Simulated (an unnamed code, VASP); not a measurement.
**One calculation of Mo, two programs**

```
Mo
1.0
    -1.58164    1.58164    1.58164
     1.58164   -1.58164    1.58164
     1.58164    1.58164   -1.58164
Mo
1
Direct
  0.00000 0.00000 0.00000
```

Alike in both runs: task relaxation of cell and atoms; functional PBE; k mesh 18 × 18 × 18; occupations gaussian, width 0.1 eV; no spin polarisation.

|  | VASP | unnamed code |
| --- | --- | --- |
| version | VASP 6.6.1 | unnamed code |
| potentials or method | VASP PAW PBE potentials, release 64 (Mo_sv) | scalar-relativistic, plane waves, PAW |
| plane-wave cutoff (eV) | 500 | 420 |
| valence electrons in the cell | 14 | 14 |

The unnamed code gave:

```
gap on the k mesh at the Fermi level, each at its own relaxed structure (eV)  : none
relaxed volume (Å³/atom)                                                      : 15.78
relaxed length of the cell vector where the two differ most in proportion (Å) : 2.737
```

Problem. Estimate VASP's values.

Solution. gap on the k mesh at the Fermi level, each at its own relaxed structure (eV): none; relaxed volume (Å³/atom): 15.82; relaxed length of the cell vector where the two differ most in proportion (Å): 2.739.

A gap of «none» marks a metal or a gap that the smearing closes.

How long it took:

|  | VASP | unnamed code |
| --- | --- | --- |
| wall time | not given | 6.5 s |
| run on | 1 core | 4 threads |
| processor | Intel Xeon 8481C | AMD EPYC 7571 |
| launch command | `mpirun -np 1 vasp_std > vasp.out` | `dft run input.yaml --threads 4 --pin off --max-ram 10240MiB --backend cpu --events-out ev --progress --plain --runs-dir out` |

Each run was timed once on a host shared with other jobs, which can slow it. The unnamed code's time covers its whole relaxation, of 4 steps. The unnamed code was a development build. These times show the scale of the cost.
